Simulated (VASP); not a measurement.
# B12BrN11 (a cell with a defect) in VASP: notebook, part 2 of 2

VASP 6.6.1.

## 4. Single point, PBEsol

INCAR

```
PREC = Accurate ; ENCUT = 520
EDIFF = 1E-6 ; ISMEAR = -1
SIGMA = 0.05 ; LREAL = F
LASPH = T ; NELM = 120
ALGO = Normal ; ISIF = 2
LWAVE = F ; LCHARG = F
GGA = PS ; NELECT = 96.0
ISYM = 0 ; NBANDS = 67
GGA_COMPAT = F
```

KPOINTS

```
Automatic mesh
0
Gamma
  1 1 1
  0.25 0.25 0.25
```

POSCAR

```
B12BrN11
1.0
    0.0000000000      3.6057950000      3.6057950000
    3.6057950000      0.0000000000      3.6057950000
    5.4086930000      5.4086930000      0.0000000000
B N Br
12 11 1
Direct
    0.0041400000      0.0037420000      0.9952580000
    0.0011720000      0.0006370000      0.6700530000
    0.4791570000      0.4784860000      0.3164680000
    0.0049770000      0.0044070000      0.3260250000
    0.5064260000      0.5060760000      0.9913120000
    0.4686540000      0.4681640000      0.7267800000
    0.9935160000      0.4967260000      0.0043990000
    0.4890090000      0.0586140000      0.3115910000
    0.0005660000      0.4957170000      0.6688210000
    0.4972100000      0.9930000000      0.0044330000
    0.0591220000      0.4885150000      0.3115710000
    0.4962500000      0.9999880000      0.6688470000
    0.1269090000      0.1264300000      0.0819630000
    0.1289310000      0.1284400000      0.7480020000
    0.1330050000      0.1325300000      0.4101230000
    0.6227130000      0.6221860000      0.0827730000
    0.6284000000      0.6278880000      0.7516800000
    0.1335700000      0.6292610000      0.0753400000
    0.6291270000      0.1254100000      0.4143220000
    0.1165730000      0.6264810000      0.7576930000
    0.6296550000      0.1331650000      0.0753530000
    0.1260700000      0.6284910000      0.4142850000
    0.6269450000      0.1160420000      0.7577380000
    0.6187780000      0.6182640000      0.4254920000
```

Potentials or basis: VASP PAW PBE potentials, release 64 (B, N, Br).

Launch:

```
$ cat potpaw_PBE.64/B/POTCAR potpaw_PBE.64/N/POTCAR potpaw_PBE.64/Br/POTCAR > POTCAR
$ mpirun -np 1 vasp_std > vasp.out
```

OUTCAR:

```text
PREC = Accurate
   ENCUT = 520
   EDIFF = 1E-6
   ISMEAR = -1
   LREAL = F
   LASPH = T
   NELM = 120
   ISIF = 2
   GGA = PS
   NELECT = 96.0
   ISYM = 0

 ion  position               nearest neighbor table
   1  0.004  0.004  0.995-  14 1.54  18 1.56  21 1.56  13 1.56
   2  0.001  0.001  0.670-  14 1.55  20 1.56  23 1.56  15 1.62
   3  0.479  0.478  0.316-  16 1.48  19 1.49  22 1.49  24 1.85   8 2.14  11 2.14
[... 263 lines left out ...]
  -------------------------------------------------------------------------------------
  Total       11.7064376     11.7044771      2.7337119    -14.3314810      2.1362706      2.1378723
  in kB      133.3555041    133.3331706     31.1414575   -163.2590488     24.3356222     24.3538681
  external PRESSURE =      99.2767108 kB  Pullay stress =       0.0000000 kB

 VOLUME and BASIS-vectors are now :
 -----------------------------------------------------------------------------
  energy-cutoff  :      520.00
  volume of cell :      140.65
      direct lattice vectors                 reciprocal lattice vectors
     0.000000000  3.605795000  3.605795000    -0.138665676  0.138665676  0.138665676
     3.605795000  0.000000000  3.605795000     0.138665676 -0.138665676  0.138665676
     5.408693000  5.408693000  0.000000000     0.092443775  0.092443775 -0.092443775

 POSITION                                       TOTAL-FORCE (eV/Angst)
 -----------------------------------------------------------------------------------
      5.39654      5.39797      0.02842         0.006022      0.008346     -0.003274
      3.62641      3.62834      0.00652        -0.001513     -0.008991      0.004026
      3.43700      3.43942      3.45306         0.004129      0.000097     -0.003037
      1.77926      1.78132      0.03384         0.006818      0.009507     -0.018690
      7.18651      7.18777      3.65087        -0.001760      0.008696     -0.006477
      5.61903      5.62080      3.37797         0.005111      0.009342     -0.005493
[... 16 lines left out ...]
      4.51680      6.35901      2.67906        -0.019048     -0.008969      0.004539
      4.53069      4.53254      4.46052        -0.001491     -0.000787      0.009196
 -----------------------------------------------------------------------------------
    total drift:                               -0.000221     -0.000151      0.000324

  FREE ENERGIE OF THE ION-ELECTRON SYSTEM (eV)
  ---------------------------------------------------
  free  energy   TOTEN  =      -218.2319098322 eV

  energy  without entropy=     -218.2319098321  energy(sigma->0) =     -218.23190983
```

stdout:

```text
POSCAR found type information on POSCAR B N Br
 POSCAR found :  3 types and      24 ions
 scaLAPACK will be used
 -----------------------------------------------------------------------------
|                                                                             |
|                                                                             |
|     You have a (more or less) 'large supercell' and for larger cells it     |
|     might be more efficient to use real-space projection operators.         |
|     Therefore, try LREAL= Auto in the INCAR file.                           |
|     Mind: For very accurate calculation, you might also keep the            |
|     reciprocal projection scheme (i.e. LREAL=.FALSE.).                      |
|                                                                             |
 -----------------------------------------------------------------------------

 -----------------------------------------------------------------------------
|                                                                             |
|                                                                             |
|     You enforced a specific xc type in the INCAR file but a different       |
|     I HOPE YOU KNOW WHAT YOU ARE DOING!                                     |
|                                                                             |
 -----------------------------------------------------------------------------

 LDA part: xc-table for (Slater+PW92), standard interpolation
 POSCAR, INCAR and KPOINTS ok, starting setup
 FFT: planning ... GRIDC
 FFT: planning ... GRID_SOFT
 FFT: planning ... GRID
 WAVECAR not read
 entering main loop
 the old and the new charge density differ
 old charge density:    98.00000 new   96.00000
    0.264E+01
```

Wall time 51 s (1 thread of Intel Xeon (Emerald Rapids), shared host); peak memory 0.28 GiB.

What came out:

```
Free energy   : -218.2319 eV
Largest force : 0.033 eV/Å
```

Forces in eV/Å, atoms in the order of the input:
```
B    0.006  0.008 -0.003
B   -0.002 -0.009  0.004
B    0.004  0.000 -0.003
B    0.007  0.010 -0.019
B   -0.002  0.009 -0.006
B    0.005  0.009 -0.005
B    0.003 -0.001  0.004
B   -0.006  0.018  0.004
B    0.008 -0.009  0.011
B    0.000  0.000  0.005
B    0.020 -0.006  0.005
B   -0.004  0.005  0.014
N   -0.004 -0.003  0.005
N   -0.005 -0.001 -0.005
N   -0.002  0.004 -0.032
N   -0.005 -0.007  0.008
N   -0.006 -0.004  0.006
N   -0.005 -0.012  0.001
N    0.007  0.014 -0.004
N   -0.009 -0.016 -0.001
N   -0.014 -0.002  0.001
N    0.024  0.002 -0.003
N   -0.019 -0.009  0.005
Br  -0.001 -0.001  0.009
```

Caveat: the k points lie up to 1.51 Å⁻¹ apart, too coarse for converged energies, forces and pressures; the cell carries a net charge on a neutralising background, which shifts energy and pressure; the cell is charged against a uniform background, so pressure and absolute levels hang on convention; the PAW data sets were made with another functional, which shifts forces and pressure a little.
